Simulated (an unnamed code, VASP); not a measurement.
One calculation of CaO, two programs

```xyz
2
Lattice="-0.0537 2.5960 2.5960 2.5960 -0.0537 2.5960 2.5960 2.5960 -0.0537" Properties=species:S:1:pos:R:3 pbc="T T T"
Ca   -0.0092   -0.0092   -0.0092
O     1.2938    1.2938    1.2938
```

Change from the starting cell: epitaxial_111 strain +1.7%.

Alike in both runs: task single point; functional HSE06; k mesh 6 × 6 × 6; no spin polarisation.

```csv
,VASP,unnamed code
version,VASP 6.6.1,unnamed code
potentials or method,"VASP PAW PBE potentials, release 64 (Ca_sv, O)","plane waves, PAW"
plane-wave cutoff (eV),520,420
occupations,"gaussian, width 0.01 eV",fixed
valence electrons in the cell,16,16
```

```csv
,VASP,unnamed code,unnamed code less VASP
gap on the k mesh at the Fermi level (eV),4.62,4.63,+0.016
pressure (GPa),-0.9,-1.4,-0.54
"traceless stress, the component that is largest in VASP (GPa)",0.79,0.78,-0.006
```

The unnamed code's warnings: stress exchange threshold loose, stress scf threshold loose.
